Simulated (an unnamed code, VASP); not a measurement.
**KTaO3 in VASP and in the unnamed code**

```xyz
5
Lattice="3.9615 0.0000 0.0000 0.0000 3.9615 0.0000 0.0000 0.0000 3.9615" Properties=species:S:1:pos:R:3 pbc="T T T"
K     1.9808    1.9808    1.9808
Ta    0.0000    0.0000    0.0000
O     1.9808    0.0000    0.0000
O     0.0000    1.9808    0.0000
O     0.0000    0.0000    1.9808
```

Alike in both runs: task relaxation of the atoms; functional PBEsol; k mesh 6 × 6 × 6; occupations fermi-dirac, width 0.02 eV; no spin polarisation.

|  | VASP | unnamed code |
| --- | --- | --- |
| version | VASP 6.6.1 | unnamed code |
| potentials or method | VASP PAW PBE potentials, release 64 (K_sv, Ta_pv, O) | plane-wave PAW, scalar-relativistic |
| plane-wave cutoff (eV) | 520 | 420 |
| valence electrons in the cell | 38 | 40 |

The unnamed code gave:

| Item | Value |
| --- | --- |
| gap on the k mesh at the Fermi level, each at its own relaxed structure (eV) | 2.17 |

Problem. What did VASP give for the same quantities?

Solution. gap on the k mesh at the Fermi level, each at its own relaxed structure (eV): 2.12.

VASP's potentials were made for PBE, not for PBEsol. VASP's potentials hold 38 valence electrons a cell and the unnamed code's 40, so a difference there can come from the potentials and not from the codes. The unnamed code's warnings: stress scf threshold loose.

Neither program's run includes spin-orbit coupling. Noted on VASP's run: the relaxation stopped at its first step, so nothing moved.

Run times:

|  | VASP | unnamed code |
| --- | --- | --- |
| wall time | not given | 10 s |
| run on | 1 core | 1 thread |
| processor | virtual AMD Turin | Intel Xeon at 2.6 GHz (Ice Lake) |
| launch command | `mpirun -np 1 vasp_std > vasp.out` | `dft run input.yaml --threads 1 --pin off --max-ram 2560MiB --backend cpu --events-out ev --progress --plain --runs-dir out` |

Each run was timed once on a host shared with other jobs, which can slow it. The unnamed code's time covers its whole relaxation. The unnamed code was a development build.
